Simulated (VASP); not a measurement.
## B3N2Cl: single point with PBE

Crystal: B3N2Cl.

```xyz
6
Lattice="2.3949 0.0000 0.0000 0.0000 2.3949 0.0000 0.0000 0.0000 12.5175" Properties=species:S:1:pos:R:3 pbc="T T T"
B     1.1975    1.1975    4.5069
B     1.1975    1.1975    6.2588
B     1.1975    1.1975    8.0106
N     0.0000    0.0000    4.2874
N     0.0000    0.0000    8.2301
Cl    0.0000    0.0000    0.0000
```

The cell was generated, and may not be a known phase.

```
Program                : VASP 6.6.1
Task                   : single point
Functional             : PBE
Potentials or basis    : VASP PAW PBE potentials, release 64 (B, N, Cl)
Cutoff                 : 520 eV
k mesh                 : 16 × 16 × 4
Occupations            : gaussian, width 0.1 eV
Spin                   : no spin polarisation
Dipole correction      : no
Further INCAR settings : ALGO = Normal; EDIFF = 1e-06; NBANDS = 22
```

```json
{"Pressure": "-0.1 GPa", "Largest force": "0.006 eV/Å", "Band gap on the k mesh": "zero (bands 13 and 14 overlap by 2.60 eV)"}
```

Forces in eV/Å, atoms in the order of the input:
```
B    0.000  0.000 -0.006
B    0.000  0.000  0.000
B    0.000  0.000  0.006
N    0.000  0.000  0.003
N    0.000  0.000 -0.003
Cl   0.000  0.000  0.000
```

Levels at points of the mesh, in eV from the Fermi level:
| k point | band 9 | band 10 | band 11 | band 12 | band 13 | band 14 | band 15 | band 16 | band 17 | band 18 |
| --- | --- | --- | --- | --- | --- | --- | --- | --- | --- | --- |
| (0.00, 0.00, 0.00) | -2.39 | -2.39 | -2.10 | 0.97 | 1.26 | 1.26 | 4.74 | 6.50 | 6.60 | 7.22 |
| (0.50, 0.00, 0.00) | -3.12 | -2.62 | -2.19 | 0.61 | 0.62 | 0.62 | 2.74 | 6.14 | 6.23 | 6.42 |
| (0.50, 0.50, 0.00) | -6.36 | -4.03 | -3.05 | -1.03 | -0.57 | -0.24 | -0.24 | -0.23 | 1.58 | 1.96 |
| (0.00, 0.00, 0.50) | -2.39 | -2.39 | -2.06 | 0.90 | 1.26 | 1.26 | 4.91 | 6.10 | 7.17 | 7.19 |
| (0.50, 0.00, 0.50) | -3.11 | -2.62 | -2.20 | 0.61 | 0.62 | 0.62 | 2.74 | 5.93 | 6.14 | 6.97 |
| (0.50, 0.50, 0.50) | -6.36 | -4.03 | -3.05 | -1.03 | -0.57 | -0.24 | -0.24 | -0.23 | 1.58 | 1.96 |

Wall time 4.2 min on 1 thread of Intel(R) Xeon(R) 6975P-C (Granite Rapids), with other jobs on the host, peak memory 0.31 GiB.

Caveat: this functional lacks dispersion, which binds layers or chains, so the pressure and a relaxed spacing across them are unreliable.
